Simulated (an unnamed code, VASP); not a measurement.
# MnI3: VASP beside the unnamed code

File INCAR:

```
  PREC = Accurate
  ENCUT = 500
  EDIFF = 1E-6
  ISMEAR = 0
  SIGMA = 0.05
  LREAL = F
  LASPH = T
  NELM = 200
  ALGO = Normal
  ISIF = 2
  LWAVE = F
  LCHARG = T
  ISPIN = 2
  MAGMOM = 4 0 0 0
  LORBIT = 11
  LMAXMIX = 4
  LDAU = T
  LDAUTYPE = 2
  LDAUL = 2 -1
  LDAUU = 3.9 0
  LDAUJ = 0 0
  LDAUPRINT = 1
  GGA = PE
  LELF = T
  LVHAR = T
  NBANDS = 29
  GGA_COMPAT = F
```

Contents of KPOINTS:

```
regular mesh
0
Gamma
  3 3 3
```

Contents of POSCAR:

```
MnI3
1.0
    5.6900000000      0.0000000000      0.0000000000
    0.0000000000      5.6900000000      0.0000000000
    0.0000000000      0.0000000000      5.6900000000
Mn I
1 3
Direct
    0.0000000000      0.0000000000      0.0000000000
    0.5000000000      0.0000000000      0.0000000000
    0.0000000000      0.0000000000      0.5000000000
    0.0000000000      0.5000000000      0.0000000000
```

Input for the unnamed code:

```yaml
crystal:
  lattice:
    - [5.69, 0.0, 0.0]
    - [0.0, 5.69, 0.0]
    - [0.0, 0.0, 5.69]
  atoms:
    - { symbol: Mn, position: [0.0, 0.0, 0.0], spin: 4.0 }
    - { symbol: I, position: [0.5, 0.0, 0.0] }
    - { symbol: I, position: [0.0, 0.0, 0.5] }
    - { symbol: I, position: [0.0, 0.5, 0.0] }
basis:
  ecutwfc: 420
  ecutrho_ratio: 4
kpoints:
  mp_grid: { grid: [3, 3, 3] }
hamiltonian:
  xc: pbe
  hubbard: { sites: [{ species: Mn, l: d, u_eff: 3.9 }] }
scf:
  occupations: { method: gaussian, width: 0.05 }
output:
  forces: true
  stress: true
  eigenvalues: true
  populations: true
  hubbard: { sites: [{ species: Mn, l: d }] }
magnetization:
  spin_polarized: true
```

Alike in both runs: task single point; functional PBE; k mesh 3 × 3 × 3; occupations gaussian, width 0.05 eV; collinear spin; Hubbard terms Mn d U = 3.9 eV.

```csv
,VASP,unnamed code
version,VASP 6.6.1,unnamed code
potentials or method,"VASP PAW PBE potentials, release 64 (Mn_pv, I)","scalar-relativistic, plane waves, PAW"
plane-wave cutoff (eV),500,420
valence electrons in the cell,34,66
```

The unnamed code gave:

```
gap on the k mesh at the Fermi level (eV)                     : none
pressure (GPa)                                                : 0.6
net moment per atom (μB)                                      : 1.00
size of the moment on the site where the two differ most (μB) : 4.55
```

Which values does VASP return?

gap on the k mesh at the Fermi level (eV): none; pressure (GPa): 0.4; net moment per atom (μB): 1.00; size of the moment on the site where the two differ most (μB): 4.51.

Site moments also hang on the region over which each program counts them. The programs project onto different local orbitals, so the same U acts differently, and such runs can settle in different states. A gap of «none» marks a metal or a gap that the smearing closes. VASP's potentials hold 34 valence electrons a cell and the unnamed code's 66, so a difference there can come from the potentials and not from the codes. The unnamed code's warnings: filled band counts differ across k points.

The k mesh is coarse, so the values compare programs but aren't converged. Spin-orbit coupling is off throughout.

Cost of the runs:

- unnamed code: 4.3 s of wall time on 2 threads of an Arm Neoverse V2, started by `dft run input.yaml --threads 2 --pin off --max-ram 2662MiB --backend cpu --events-out ev --progress --plain --runs-dir out`.

Each time is that of a single run on a host shared with other jobs, which can slow it. A time includes anything else that the run computed. The unnamed code was a development build. These times show the scale of the cost.
